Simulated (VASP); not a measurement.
Input of a VASP 6.6.1 run:

POSCAR

```
PtS2
1.0
    3.6236944115      0.0000000000      0.0000000000
   -1.8118472058      3.1382114159      0.0000000000
    0.0000000000      0.0000000000      4.9132539874
Pt S
1 2
Direct
    0.0000000000      0.0000000000      0.0000000000
    0.3333333333      0.6666666667      0.2416455038
    0.6666666667      0.3333333333      0.7583544962
```

File INCAR.step1:

```
  PREC = Accurate
  ENCUT = 520
  EDIFF = 1E-5
  ISMEAR = 0
  SIGMA = 0.01
  LREAL = False
  LASPH = True
  NELM = 100
  ALGO = Normal
  ISIF = 2
  LWAVE = True
  LCHARG = False
  GGA = PE
  NBANDS = 18
```

The input INCAR.step2:

```
  PREC = Accurate
  ENCUT = 520
  EDIFF = 1E-6
  ISMEAR = 0
  SIGMA = 0.01
  LREAL = False
  LASPH = True
  NELM = 100
  ALGO = Normal
  ISIF = 2
  LWAVE = False
  LCHARG = False
  GGA = PE
  LHFCALC = True
  HFSCREEN = 0.2079
  PRECFOCK = Normal
  ISTART = 1
  NBANDS = 18
```

Contents of KPOINTS:

```
regular mesh
0
Gamma
  6 6 4
```

Potentials or basis: VASP PAW PBE potentials, release 64 (Pt, S).

Run with:

```console
$ cat potpaw_PBE.64/Pt/POTCAR potpaw_PBE.64/S/POTCAR > POTCAR
$ cp INCAR.step1 INCAR
$ mpirun -np 1 vasp_std > vasp.out
$ cp INCAR.step2 INCAR
$ mpirun -np 1 vasp_std > vasp.out
```

Q: What does it give for the pressure?

A: -4.3 GPa.

Q: Predict the largest force.

A: 0.387 eV/Å.

Q: Predict the band gap on the k mesh.

A: 0.98 eV (least direct gap 1.86 eV).

Forces in eV/Å, atoms in the order of the input:
```
Pt   0.000  0.000  0.000
S    0.000  0.000 -0.387
S    0.000  0.000  0.387
```

Caveat: the cell differs from its parent crystal (epitaxial xy strain +2.0%); the stress differs along the axes, from -6 to -0 GPa; the PAW data sets were made with another functional, which shifts forces and pressure a little; spin-orbit coupling is left out, which moves the levels of the heavy elements. A k mesh can miss the band edges.

Timing: the HSE06 single point behind this (3 atoms in its input) took 1.7 h on one MPI rank of virtual AMD Turin. The host was shared, so the time is rough.
